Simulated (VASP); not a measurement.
# Zr4CoS8 in VASP: notebook

The runs below take Zr4CoS8 through single point, with PBE.

Everything below comes from runs of VASP 6.6.1. Logs are shortened: lines on timing, memory, paths and dates and some standing lists are left out, and cuts for length are marked.

## Step 1: The cell of the first run

The cell holds a slab with vacuum, 13 atoms: a = 7.360 Å, b = 7.360 Å, c = 14.900 Å, α = 90.00°, β = 90.00°, γ = 120.00°.

## Step 2: Single point, PBE, collinear spin

INCAR reads:

```
SYSTEM = Zr4CoS8
ALGO     = Normal         ! electronic algorithm
EDIFF    = 1E-7           ! SCF threshold, eV
ENCUT    = 520            ! plane-wave cutoff, eV
GGA      = PE             ! functional
ISIF     = 2              ! what is computed and relaxed
ISMEAR   = -1             ! smearing method
ISPIN    = 2              ! spin polarisation
LASPH    = .TRUE.         ! aspherical terms in the spheres
LCHARG   = .FALSE.        ! write CHGCAR
LMAXMIX  = 4              ! l up to which the mixer works
LORBIT   = 11             ! projections on sites
LREAL    = .FALSE.        ! projectors in reciprocal space
LWAVE    = .FALSE.        ! write WAVECAR
MAGMOM   = 0 0 -0.07 0 0 0 0 0 0 0 0 0 1.18 ! initial moments
NBANDS   = 68             ! bands
NELM     = 150            ! most SCF steps
PREC     = Accurate       ! precision mode
SIGMA    = 0.05           ! smearing width, eV
```

KPOINTS reads:

```
k-points
0
G
  2 2 1
  0 0 0
```

POSCAR reads:

```
Zr4CoS8
1.0
    7.3600000000      0.0000000000      0.0000000000
   -3.6800000000      6.3739470000      0.0000000000
    0.0000000000      0.0000000000     14.9000000000
Zr S Co
4 8 1
Direct
    0.0094266476      0.0109793822      0.1598558389
   -0.0056147383      0.5037457952      0.1628555705
    0.5079177274      0.0060077374      0.1757630872
    0.5075006099      0.5141001329      0.1754928859
    0.3241702044      0.1686181263      0.2671562416
    0.1782268285      0.3487661570      0.0706610067
    0.3547395155      0.6836738680      0.2760538926
    0.1783032984      0.8422514338      0.0706881879
    0.8492845685      0.1978675066      0.2705499329
    0.6654469397      0.3390547490      0.0730275168
    0.8493377620      0.6643850349      0.2704736913
    0.6600094949      0.8365977941      0.0708248322
    0.7479272019     -0.1196219548      0.3015636913
```

Potentials or basis: VASP PAW PBE potentials, release 64 (Zr_sv, S, Co).

Started as:

```sh
$ cat potpaw_PBE.64/Zr_sv/POTCAR potpaw_PBE.64/S/POTCAR potpaw_PBE.64/Co/POTCAR > POTCAR
$ mpirun -np 1 vasp_std > vasp.out
```

OUTCAR:

```text
SYSTEM = Zr4CoS8
   EDIFF = 1E-7
   ENCUT = 520
   GGA = PE
   ISIF = 2
   ISMEAR = -1
   ISPIN = 2
   LASPH = .TRUE.
   LORBIT = 11
   LREAL = .FALSE.
   NELM = 150
   PREC = Accurate

 ion  position               nearest neighbor table
   1  0.009  0.011  0.160-   8 2.53   6 2.53   5 2.57  12 2.59  13 2.69  11 2.76   9 2.76   2 3.68
                             3 3.68   4 3.68   2 3.68   4 3.69   3 3.69
   2  0.994  0.504  0.163-  10 2.49  11 2.52   9 2.53   8 2.56   6 2.56   7 2.85   4 3.63   3 3.63
                             1 3.68   1 3.68   4 3.74   3 3.74
   3  0.508  0.006  0.176-   7 2.54  12 2.58   5 2.60   9 2.60  10 2.62   8 2.62  13 3.02   4 3.62
                             2 3.63   1 3.68   1 3.69   4 3.74   2 3.74
   4  0.508  0.514  0.175-   7 2.54  12 2.58   5 2.59  11 2.60  10 2.62   6 2.62  13 3.03   3 3.62
                             2 3.63   1 3.68   1 3.69   3 3.74   2 3.74
   5  0.324  0.169  0.267-   1 2.57   4 2.59   3 2.60
   6  0.178  0.349  0.071-   1 2.53   2 2.56   4 2.62
   7  0.355  0.684  0.276-  13 2.53   3 2.54   4 2.54   2 2.85
   8  0.178  0.842  0.071-   1 2.53   2 2.56   3 2.62
   9  0.849  0.198  0.271-  13 2.12   2 2.53   3 2.60   1 2.76
  10  0.665  0.339  0.073-   2 2.49   4 2.62   3 2.62
  11  0.849  0.664  0.270-  13 2.12   2 2.52   4 2.60   1 2.76
  12  0.660  0.837  0.071-   3 2.58   4 2.58   1 2.59
  13  0.748  0.880  0.302-  11 2.12   9 2.12   7 2.53   1 2.69   3 3.02   4 3.03

  LATTYP: Found a hexagonal cell.
 ALAT       =     7.3600000000
 C/A-ratio  =     2.0244565217

  Lattice vectors:

 A1 = (   7.3600000000,   0.0000000000,   0.0000000000)
 A2 = (  -3.6800000000,   6.3739470000,   0.0000000000)
 A3 = (   0.0000000000,   0.0000000000,  14.9000000000)

Analysis of symmetry for initial positions (statically):
=====================================================================
 Subroutine PRICEL returns:
 Original cell was already a primitive cell.

 Routine SETGRP: Setting up the symmetry group for a
 hexagonal supercell.

 Subroutine GETGRP returns: Found  1 space group operations
 (whereof  1 operations were pure point group operations)
 out of a pool of 24 trial point group operations.

The static configuration has the point symmetry C_1 .

Analysis of symmetry for dynamics (positions and initial velocities):
=====================================================================
 Subroutine PRICEL returns:
 Original cell was already a primitive cell.

 Routine SETGRP: Setting up the symmetry group for a
 hexagonal supercell.

 Subroutine GETGRP returns: Found  1 space group operations
 (whereof  1 operations were pure point group operations)
 out of a pool of 24 trial point group operations.

The dynamic configuration has the point symmetry C_1 .

Analysis of structural, dynamic, and magnetic symmetry:
=====================================================================
 Subroutine PRICEL returns:
 Original cell was already a primitive cell.

 Routine SETGRP: Setting up the symmetry group for a
 hexagonal supercell.

 Subroutine GETGRP returns: Found  1 space group operations
 (whereof  1 operations were pure point group operations)
 out of a pool of 24 trial point group operations.

The overall configuration has the point symmetry C_1 .

 Subroutine INISYM returns: Found  1 space group operations
 (whereof  1 operations are pure point group operations),
 and found     1 'primitive' translations

----------------------------------------------------------------------------------------

                                     Primitive cell

  volume of cell :     698.9925

  direct lattice vectors                    reciprocal lattice vectors
     7.360000000  0.000000000  0.000000000     0.135869565  0.078444330  0.000000000
    -3.680000000  6.373947000  0.000000000     0.000000000  0.156888659  0.000000000
     0.000000000  0.000000000 14.900000000     0.000000000  0.000000000  0.067114094

  length of vectors
     7.360000000  7.360000024 14.900000000     0.156888660  0.156888659  0.067114094

  position of ions in fractional coordinates (direct lattice)
     0.009426648  0.010979382  0.159855839
     0.994385262  0.503745795  0.162855570
     0.507917727  0.006007737  0.175763087
     0.507500610  0.514100133  0.175492886
     0.324170204  0.168618126  0.267156242
     0.178226829  0.348766157  0.070661007
     0.354739516  0.683673868  0.276053893
     0.178303298  0.842251434  0.070688188
     0.849284569  0.197867507  0.270549933
     0.665446940  0.339054749  0.073027517
     0.849337762  0.664385035  0.270473691
     0.660009495  0.836597794  0.070824832
     0.747927202  0.880378045  0.301563691

  ion indices of the primitive-cell ions
   primitive index   ion index
                 1           1
                 2           2
                 3           3
                 4           4
                 5           5
                 6           6
[... 48 lines left out ...]
 SYSTEM =  Zr4CoS8
   PREC   = accura    normal or accurate (medium, high low for compatibility)
   ISTART =      0    job   : 0-new  1-cont  2-samecut
   ICHARG =      2    charge: 1-file 2-atom 10-const
   ISPIN  =      2    spin polarized calculation?
   LNONCOLLINEAR =      F non collinear calculations
   LSORBIT =      F    spin-orbit coupling
   LASPH  =      T    aspherical Exc in radial PAW
   ENCUT  =  520.0 eV  38.22 Ry    6.18 a.u.  13.68 13.68 27.70*2*pi/ulx,y,z
   NELM   =    150;   NELMIN=  2; NELMDL= -5     # of ELM steps
   EDIFF  = 0.1E-06   stopping-criterion for ELM
   LREAL  =      F    real-space projection
   EDIFFG = 0.1E-05   stopping-criterion for IOM
   NSW    =      0    number of steps for IOM
   IBRION =     -1    ionic relax: 0-MD 1-quasi-New 2-CG
   NFREE  =      0    steps in history (QN), initial steepest desc. (CG)
   ISIF   =      2    stress and relaxation
   ISYM   =      2    0-nonsym 1-usesym 2-fastsym
   POTIM  = 0.5000    time-step for ionic-motion
   TEBEG  =    0.0;   TEEND  =   0.0 temperature during run
   PSTRESS=    0.0 pullay stress
   NELECT =     105.0000    total number of electrons
   NUPDOWN=      -1.0000    fix difference up-down
   EMIN   =  10.00;   EMAX   =-10.00  energy-range for DOS
   EFERMI =   0.00;   METHOD = LEGACY
   ISMEAR =    -1;   SIGMA  =   0.05  broadening in eV -4-tet -1-fermi 0-gaus
   EFERMI_NEDOS =   21; number of points for ismear=-14 and -15
   IALGO  =     38    algorithm
   IMIX   =      4    mixing-type and parameters
     AMIX     =   0.40;   BMIX     =  1.00
     AMIX_MAG =   1.60;   BMIX_MAG =  1.00
  volume/ion in A,a.u.               =      53.77       362.85
  Fermi-wavevector in a.u.,A,eV,Ry     =   0.870256  1.644546 10.304314  0.757346
  Thomas-Fermi vector in A             =   1.989195
   LORBIT       =     11    0 simple, 1 ext, 2 COOP (PROOUT), +10 PAW based schemes
   GGA     = PE    functional components
   LHFCALC =     F    Hartree Fock is set to
   AEXX    =    0.0000 exact exchange contribution
   IVDW    =     0    specifies the selected vdW correction
   LEPSILON=     F    determine dielectric tensor
   LRPA    =     F    only Hartree local field effects (RPA)
 spin polarized calculation
  energy-cutoff  :      520.00
  volume of cell :      698.99
 maximum number of plane-waves:     18877
 NGX is ok and might be reduce to    56
   NGX = 27   NGY = 27   NGZ = 55

 number of electron     105.0000004 magnetization       1.0156489

 Free energy of the ion-electron system (eV)
  ---------------------------------------------------
  ext. energy  EPLUGINS =         0.00000000
  ---------------------------------------------------
  free energy    TOTEN  =       -91.46554915 eV

  energy without entropy =      -91.43341221  energy(sigma->0) =      -91.44948068

 E-fermi :  -0.6677     XC(G=0):  -4.5874

 val. band max:       -0.7879575372   @ k =   0.5000   0.0000   0.0000
 cond. band min:      -0.6565280735   @ k =   0.0000   0.0000   0.0000
 fundamental gap:      0.1314294637
 Fermi energy:        -0.6677498744

 spin component 1

 k-point     1 :       0.0000    0.0000    0.0000
  band No.  band energies     occupation
      1     -50.5006      1.00000
      2     -50.4897      1.00000
      3     -50.4324      1.00000
      4     -50.3410      1.00000
      5     -28.6416      1.00000
      6     -28.6306      1.00000
[... 257 lines left out ...]
     63       1.5398      0.00000
     64       1.9042      0.00000
 Fermi energy:        -0.6677498744

 spin component 2

 k-point     1 :       0.0000    0.0000    0.0000
  band No.  band energies     occupation
      1     -50.5282      1.00000
      2     -50.5171      1.00000
      3     -50.4802      1.00000
      4     -50.3751      1.00000
      5     -28.6808      1.00000
      6     -28.6597      1.00000
[... 257 lines left out ...]
     63       1.5146      0.00000
     64       1.8462      0.00000
 [bands above 64 left out]

------------------------ aborting loop because EDIFF is reached ----------------------------------------

  FORCE on cell =-STRESS in cart. coord.  units (eV):
  Direction    XX          YY          ZZ          XY          YZ          ZX
  --------------------------------------------------------------------------------------
  -------------------------------------------------------------------------------------
  Total       -1.3717035      0.1670391     -0.6561716     -1.3214006     -0.9948905     -1.7176695
  in kB       -3.1441141      0.3828743     -1.5040265     -3.0288136     -2.2804121     -3.9371111
  external PRESSURE =      -1.4217554 kB  Pullay stress =       0.0000000 kB

 VOLUME and BASIS-vectors are now :
 -----------------------------------------------------------------------------
  energy-cutoff  :      520.00
  volume of cell :      698.99
      direct lattice vectors                 reciprocal lattice vectors
     7.360000000  0.000000000  0.000000000     0.135869565  0.078444330  0.000000000
    -3.680000000  6.373947000  0.000000000     0.000000000  0.156888659  0.000000000
     0.000000000  0.000000000 14.900000000     0.000000000  0.000000000  0.067114094

 POSITION                                       TOTAL-FORCE (eV/Angst)
 -----------------------------------------------------------------------------------
      0.02898      0.06998      2.38185         0.014771      0.010837      0.146712
      5.46489      3.21085      2.42655         0.030779      0.013747      0.000253
      3.71617      0.03829      2.61887         0.124285      0.065773      0.024427
      1.84332      3.27685      2.61484         0.121103      0.087272      0.035493
      1.76538      1.07476      3.98063         0.152698      0.087612     -0.033549
      0.02829      2.22302      1.05285         0.028924      0.018754      0.069036
      0.09496      4.35770      4.11320         0.258137      0.145325      0.149288
     -1.78717      5.36847      1.05325         0.032267      0.016249      0.069819
      5.52258      1.26120      4.03119         0.201187      0.006308     -0.002986
      3.64997      2.16112      1.08811         0.087327      0.050648     -0.053644
      3.80619      4.23476      4.03006         0.104736      0.164614     -0.004796
      1.77899      5.33243      1.05529         0.098073      0.053547     -0.061446
      2.26495      5.61148      4.49330        -1.254287     -0.720687     -0.338608
 -----------------------------------------------------------------------------------
    total drift:                               -0.000059      0.000266      0.000086

  FREE ENERGIE OF THE ION-ELECTRON SYSTEM (eV)
  ---------------------------------------------------
  free  energy   TOTEN  =       -91.4655491519 eV

  energy  without entropy=      -91.4334122062  energy(sigma->0) =      -91.44948068

 total charge

# of ion       s       p       d       tot
------------------------------------------
    1        2.169   6.009   1.481   9.660
    2        2.164   6.009   1.503   9.676
    3        2.164   6.016   1.447   9.627
    4        2.164   6.016   1.446   9.626
    5        1.340   2.418   0.000   3.758
    6        1.342   2.414   0.000   3.756
    7        1.339   2.393   0.000   3.732
    8        1.342   2.414   0.000   3.756
    9        1.331   2.426   0.000   3.757
   10        1.344   2.409   0.000   3.753
   11        1.331   2.426   0.000   3.757
   12        1.342   2.411   0.000   3.753
   13        0.395   0.402   7.464   8.260
--------------------------------------------------
tot         19.768  43.763  13.340  76.872

 magnetization (x)

# of ion       s       p       d       tot
------------------------------------------
    1       -0.002   0.001  -0.054  -0.056
    2       -0.001   0.000  -0.074  -0.075
    3       -0.001   0.000  -0.042  -0.043
    4       -0.001   0.000  -0.042  -0.042
    5        0.000   0.004   0.000   0.004
    6        0.000   0.004   0.000   0.004
    7        0.001   0.027   0.000   0.028
    8        0.000   0.004   0.000   0.004
    9        0.001   0.033   0.000   0.034
   10        0.000   0.003   0.000   0.003
   11        0.001   0.033   0.000   0.034
   12       -0.000  -0.008   0.000  -0.008
   13        0.010   0.014   1.131   1.155
--------------------------------------------------
tot          0.008   0.115   0.920   1.043
```

Run time: 13 min. Hardware: 1 thread of AMD EPYC 9R45 (Zen 5), shared host; peak memory 1.1 GiB.

What came out:

* Free energy: -91.4655 eV
* Largest force: 1.486 eV/Å
* Net moment: 1.02 μB per cell
* Site moments: Zr -0.06, -0.07, -0.04; S +0.00, +0.03, -0.01; Co +1.16 μB
* Valence electrons inside the program's atomic spheres: Zr 9.66, 9.68, 9.63; S 3.76, 3.73, 3.75; Co 8.26

Forces on the atoms (eV/Å):
```
Zr   0.015  0.011  0.147
Zr   0.031  0.014  0.000
Zr   0.124  0.066  0.024
Zr   0.121  0.087  0.035
S    0.153  0.088 -0.034
S    0.029  0.019  0.069
S    0.258  0.145  0.149
S    0.032  0.016  0.070
S    0.201  0.006 -0.003
S    0.087  0.051 -0.054
S    0.105  0.165 -0.005
S    0.098  0.054 -0.061
Co  -1.254 -0.721 -0.339
```

Caveat: the k points lie up to 0.49 Å⁻¹ apart.

## Step 3: Single point, PBE, collinear spin

INCAR reads:

```
SYSTEM = Zr4CoS8
PREC = Accurate
ENCUT = 520
EDIFF = 1E-6
ISMEAR = -1
SIGMA = 0.05
LREAL = .FALSE.
LASPH = .TRUE.
NELM = 150
ALGO = Normal
ISIF = 2
LWAVE = .FALSE.
LCHARG = .FALSE.
ISPIN = 2
MAGMOM = 0 0 -0.07 0 0 0 0 0 0 0 0 0 1.18
LORBIT = 11
LMAXMIX = 4
GGA = PE
NBANDS = 68
```

KPOINTS reads:

```
regular mesh
0
G
  2 2 1
  0 0 0
```

POSCAR reads:

```
Zr4CoS8
1.0
    7.3600000000      0.0000000000      0.0000000000
   -3.6800000000      6.3739470000      0.0000000000
    0.0000000000      0.0000000000     14.9000000000
Zr S Co
4 8 1
Direct
    0.0039233632      0.0110429221      0.1739357047
    0.0094201421      0.5116940885      0.1688623490
    0.5077394919      0.0112319729      0.1635589262
    0.5079776201      0.5146321424      0.1709242953
    0.3471921123      0.1763910180      0.2666908725
    0.1728478989      0.3444724282      0.0744545638
    0.3289240607      0.6746839909      0.2713479195
    0.1688057608      0.8423530977      0.0727819463
    0.8413889761      0.1858812130      0.2721251007
    0.6767331840      0.3495739767      0.0722495973
    0.8369025808      0.6803285311      0.2751123490
    0.6799471791      0.8434804996      0.0685169128
    0.6615402094     -0.1493399616      0.2944059732
```

Potentials or basis: VASP PAW PBE potentials, release 64 (Zr_sv, S, Co).

Started as:

```sh
$ cat potpaw_PBE.64/Zr_sv/POTCAR potpaw_PBE.64/S/POTCAR potpaw_PBE.64/Co/POTCAR > POTCAR
$ mpirun -np 1 vasp_std > vasp.out
```

It took 17 min on 1 thread of Intel Xeon Platinum 8488C (Sapphire Rapids), shared host; peak memory 1.2 GiB.

The run converged. Its results:

```
Free energy                                           : -91.7873 eV
Largest force                                         : 0.452 eV/Å
Net moment                                            : 0.00 μB per cell
Valence electrons inside the program's atomic spheres : Zr 9.64, 9.66; S 3.76, 3.75, 3.74, 3.73; Co 8.36
```

Forces on the atoms (eV/Å):
```
Zr  -0.045 -0.003 -0.099
Zr  -0.062 -0.035  0.059
Zr   0.018 -0.044  0.154
Zr  -0.061  0.060 -0.007
S   -0.092  0.018 -0.011
S   -0.065  0.035  0.011
S    0.204  0.199  0.034
S   -0.009  0.017  0.036
S   -0.093 -0.202  0.023
S    0.003  0.004  0.032
S   -0.145  0.061  0.005
S   -0.065  0.018 -0.108
Co   0.413 -0.130 -0.130
```

Levels at points of the mesh, in eV from the Fermi level:
Spin up:
| k point | band 50 | band 51 | band 52 | band 53 | band 54 | band 55 | band 56 | band 57 |
| --- | --- | --- | --- | --- | --- | --- | --- | --- |
| (0.00, 0.00, 0.00) | -0.70 | -0.65 | 0.07 | 0.13 | 0.48 | 0.62 | 0.71 | 1.22 |
| (0.50, 0.00, 0.00) | -0.65 | -0.64 | -0.51 | -0.12 | 0.81 | 0.94 | 1.57 | 1.71 |
| (0.00, 0.50, 0.00) | -0.65 | -0.64 | -0.50 | -0.12 | 0.81 | 0.94 | 1.55 | 1.69 |
| (0.50, 0.50, 0.00) | -0.65 | -0.62 | -0.44 | -0.11 | 0.80 | 0.97 | 1.52 | 1.67 |
Spin down:
| k point | band 51 | band 52 | band 53 | band 54 | band 55 | band 56 |
| --- | --- | --- | --- | --- | --- | --- |
| (0.00, 0.00, 0.00) | -0.65 | 0.07 | 0.13 | 0.48 | 0.62 | 0.71 |
| (0.50, 0.00, 0.00) | -0.64 | -0.51 | -0.12 | 0.81 | 0.94 | 1.57 |
| (0.00, 0.50, 0.00) | -0.64 | -0.50 | -0.12 | 0.81 | 0.94 | 1.55 |
| (0.50, 0.50, 0.00) | -0.62 | -0.44 | -0.11 | 0.80 | 0.97 | 1.52 |

Caveat: the k points lie up to 0.49 Å⁻¹ apart. With open d or f shells a metallic result of PBE can be an artefact of self-interaction; +U or a hybrid may open a gap.
